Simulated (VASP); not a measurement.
# Ti (P6_3/mmc) in VASP: single point with LDA

Aim: the single point of Ti with LDA.

Program: VASP 6.6.1. These are calculated values, not measurements. Logs are shortened: lines on timing, memory, paths and dates and some standing lists are left out, and cuts for length are marked.

## (1) The cell of the first run

The structure is hexagonal, space group P6_3/mmc (No. 194). Conventional cell: a = 2.864 Å, b = 2.864 Å, c = 4.535 Å, α = 90.00°, β = 90.00°, γ = 120.00°. Within 3.7 Å of Ti (site symmetry -6m2) lie 12 Ti at 2.81 to 2.86 Å.

## (2) Single point, LDA

INCAR reads:

```
SYSTEM = Ti
PREC = Accurate ; ENCUT = 500
EDIFF = 1E-6 ; ISMEAR = 0
SIGMA = 0.1 ; LREAL = .False.
LASPH = .True. ; NELM = 120
ALGO = Normal ; ISIF = 2
LWAVE = .False. ; LCHARG = .True.
LELF = .True. ; LVHAR = .True.
NBANDS = 19 ; GGA_COMPAT = .False.
```

KPOINTS reads:

```
regular mesh
0
Gamma
  18 18 10
  0 0 0
```

POSCAR reads:

```
Ti
1.0
    2.8639733739      0.0000000000      0.0000000000
   -1.4319866870      2.4802736976      0.0000000000
    0.0000000000      0.0000000000      4.5347803211
Ti
2
Direct
    0.3333333333      0.6666666667      0.2500000000
    0.6666666667      0.3333333333      0.7500000000
```

Potentials or basis: VASP PAW LDA potentials, release 64 (Ti_sv).

Run with:

```sh
> cat potpaw_LDA.64/Ti_sv/POTCAR > POTCAR
> mpirun -np 1 vasp_std > vasp.out
```

OUTCAR:

```text
SYSTEM = Ti
   PREC = Accurate
   ENCUT = 500
   EDIFF = 1E-6
   ISMEAR = 0
   LREAL = .False.
   LASPH = .True.
   NELM = 120
   ISIF = 2

 ion  position               nearest neighbor table
   1  0.333  0.667  0.250-   2 2.81   2 2.81   2 2.81   2 2.81   2 2.81   2 2.81
   2  0.667  0.333  0.750-   1 2.81   1 2.81   1 2.81   1 2.81   1 2.81   1 2.81

  LATTYP: Found a hexagonal cell.
 ALAT       =     2.8639733739
 C/A-ratio  =     1.5833877376

  Lattice vectors:

 A1 = (   2.8639733739,   0.0000000000,   0.0000000000)
 A2 = (  -1.4319866870,   2.4802736976,   0.0000000000)
 A3 = (   0.0000000000,   0.0000000000,   4.5347803211)

Analysis of symmetry for initial positions (statically):
=====================================================================
 Subroutine PRICEL returns:
 Original cell was already a primitive cell.

 Routine SETGRP: Setting up the symmetry group for a
 hexagonal supercell.

 Subroutine GETGRP returns: Found 24 space group operations
 (whereof 12 operations were pure point group operations)
 out of a pool of 24 trial point group operations.

The static configuration has the point symmetry D_3d.
 The point group associated with its full space group is D_6h.

Analysis of symmetry for dynamics (positions and initial velocities):
=====================================================================
 Subroutine PRICEL returns:
 Original cell was already a primitive cell.

 Routine SETGRP: Setting up the symmetry group for a
 hexagonal supercell.

 Subroutine GETGRP returns: Found 24 space group operations
 (whereof 12 operations were pure point group operations)
 out of a pool of 24 trial point group operations.

The dynamic configuration has the point symmetry D_3d.
 The point group associated with its full space group is D_6h.

 Subroutine INISYM returns: Found 24 space group operations
 (whereof 12 operations are pure point group operations),
 and found     1 'primitive' translations

----------------------------------------------------------------------------------------

                                     Primitive cell

  volume of cell :      32.2125

  direct lattice vectors                    reciprocal lattice vectors
     2.863973374  0.000000000  0.000000000     0.349165257  0.201590655  0.000000000
    -1.431986687  2.480273698  0.000000000     0.000000000  0.403181311  0.000000000
     0.000000000  0.000000000  4.534780321     0.000000000  0.000000000  0.220517849

  length of vectors
     2.863973374  2.863973374  4.534780321     0.403181311  0.403181311  0.220517849

[... 79 lines left out ...]
   NELM   =    120;   NELMIN=  2; NELMDL= -5     # of ELM steps
   EDIFF  = 0.1E-05   stopping-criterion for ELM
   LREAL  =      F    real-space projection
   EDIFFG = 0.1E-04   stopping-criterion for IOM
   NSW    =      0    number of steps for IOM
   IBRION =     -1    ionic relax: 0-MD 1-quasi-New 2-CG
   NFREE  =      0    steps in history (QN), initial steepest desc. (CG)
   ISIF   =      2    stress and relaxation
   ISYM   =      2    0-nonsym 1-usesym 2-fastsym
   POTIM  = 0.5000    time-step for ionic-motion
   TEBEG  =    0.0;   TEEND  =   0.0 temperature during run
   PSTRESS=    0.0 pullay stress
   NELECT =      24.0000    total number of electrons
   NUPDOWN=      -1.0000    fix difference up-down
   EMIN   =  10.00;   EMAX   =-10.00  energy-range for DOS
   EFERMI =   0.00;   METHOD = LEGACY
   ISMEAR =     0;   SIGMA  =   0.10  broadening in eV -4-tet -1-fermi 0-gaus
   EFERMI_NEDOS =   21; number of points for ismear=-14 and -15
   IALGO  =     38    algorithm
   IMIX   =      4    mixing-type and parameters
     AMIX     =   0.40;   BMIX     =  1.00
     AMIX_MAG =   1.60;   BMIX_MAG =  1.00
  volume/ion in A,a.u.               =      16.11       108.69
  Fermi-wavevector in a.u.,A,eV,Ry     =   1.484124  2.804588 29.968535  2.202625
  Thomas-Fermi vector in A             =   2.597700
   LORBIT       =      0    0 simple, 1 ext, 2 COOP (PROOUT), +10 PAW based schemes
   GGA     = CA    functional components
   LHFCALC =     F    Hartree Fock is set to
   AEXX    =    0.0000 exact exchange contribution
   IVDW    =     0    specifies the selected vdW correction
   LEPSILON=     F    determine dielectric tensor
   LRPA    =     F    only Hartree local field effects (RPA)
 non-spin polarized calculation
 Gauss-broadening in eV      SIGMA  =   0.10
  energy-cutoff  :      500.00
  volume of cell :       32.21
 maximum number of plane-waves:       840
 NGX is ok and might be reduce to    24

 number of electron      24.0000003 magnetization

 Free energy of the ion-electron system (eV)
  ---------------------------------------------------
  ext. energy  EPLUGINS =         0.00000000
  ---------------------------------------------------
  free energy    TOTEN  =       -17.10470574 eV

  energy without entropy =      -17.09485955  energy(sigma->0) =      -17.09978265

 E-fermi :   8.9177     XC(G=0): -12.1505

 val. band max:        8.9157874127   @ k =   0.3889   0.1667   0.3000
 cond. band min:       8.9212733389   @ k =   0.0556   0.0000   0.5000
 fundamental gap:      0.0054859262
 Fermi energy:         8.9176932390

 k-point     1 :       0.0000    0.0000    0.0000
  band No.  band energies     occupation
      1     -47.1383      2.00000
      2     -46.9425      2.00000
      3     -24.2138      2.00000
      4     -23.3805      2.00000
      5     -23.3805      2.00000
      6     -23.2829      2.00000
[... 505 lines left out ...]
      6     -23.5991      2.00000
[... 11 lines left out ...]
     18      12.7101      0.00000
     19      13.5798      0.00000

 [... further k-points ...]

------------------------ aborting loop because EDIFF is reached ----------------------------------------

  FORCE on cell =-STRESS in cart. coord.  units (eV):
  Direction    XX          YY          ZZ          XY          YZ          ZX
  --------------------------------------------------------------------------------------
  -------------------------------------------------------------------------------------
  Total       -0.0337439     -0.0337439     -0.0291565      0.0000000      0.0000000      0.0000000
  in kB       -1.6783428     -1.6783428     -1.4501799      0.0000000      0.0000000      0.0000000
  external PRESSURE =      -1.6022885 kB  Pullay stress =       0.0000000 kB

 VOLUME and BASIS-vectors are now :
 -----------------------------------------------------------------------------
  energy-cutoff  :      500.00
  volume of cell :       32.21
      direct lattice vectors                 reciprocal lattice vectors
     2.863973374  0.000000000  0.000000000     0.349165257  0.201590655  0.000000000
    -1.431986687  2.480273698  0.000000000     0.000000000  0.403181311  0.000000000
     0.000000000  0.000000000  4.534780321     0.000000000  0.000000000  0.220517849

 POSITION                                       TOTAL-FORCE (eV/Angst)
 -----------------------------------------------------------------------------------
     -0.00000      1.65352      1.13370        -0.000000      0.000000      0.000000
      1.43199      0.82676      3.40109         0.000000     -0.000000      0.000000
 -----------------------------------------------------------------------------------
    total drift:                               -0.000000      0.000000     -0.000000

  FREE ENERGIE OF THE ION-ELECTRON SYSTEM (eV)
  ---------------------------------------------------
  free  energy   TOTEN  =       -17.1047057447 eV

  energy  without entropy=      -17.0948595546  energy(sigma->0) =      -17.09978265
```

OSZICAR:

```text
N       E                     dE             d eps       ncg     rms          rms(c)
DAV:   1     0.258300084289E+03    0.25830E+03   -0.12822E+04  8452   0.155E+03
DAV:   2     0.105282307741E+02   -0.24777E+03   -0.24355E+03  8705   0.436E+02
DAV:   3    -0.178784505488E+02   -0.28407E+02   -0.28065E+02 15619   0.122E+02
DAV:   4    -0.189787274183E+02   -0.11003E+01   -0.10984E+01  9761   0.247E+01
DAV:   5    -0.190240102886E+02   -0.45283E-01   -0.45278E-01 12272   0.370E+00    0.125E+01
DAV:   6    -0.171097415185E+02    0.19143E+01   -0.66827E+00  9892   0.260E+01    0.330E+00
DAV:   7    -0.170860933067E+02    0.23648E-01   -0.69129E-01 12640   0.585E+00    0.207E+00
DAV:   8    -0.171127097141E+02   -0.26616E-01   -0.22226E-01  9059   0.565E+00    0.794E-01
DAV:   9    -0.171040936510E+02    0.86161E-02   -0.44579E-02  9182   0.237E+00    0.850E-02
DAV:  10    -0.171047065239E+02   -0.61287E-03   -0.38704E-03 12156   0.343E-01    0.878E-02
DAV:  11    -0.171047194487E+02   -0.12925E-04   -0.11001E-04 10515   0.883E-02    0.479E-02
DAV:  12    -0.171047060218E+02    0.13427E-04   -0.62192E-05  9333   0.752E-02    0.240E-03
DAV:  13    -0.171047057447E+02    0.27710E-06   -0.16553E-06  6688   0.125E-02
   1 F= -.17104706E+02 E0= -.17099783E+02  d E =-.984619E-02
```

Wall time 3 min (1 thread of Intel Xeon 8481C, shared host); peak memory 0.21 GiB.

Results:

```yaml
Free_energy: -17.1047 eV
Pressure: -0.2 GPa
Band_gap_on_the_k_mesh: zero (bands 12 and 13 overlap by 1.15 eV)
```
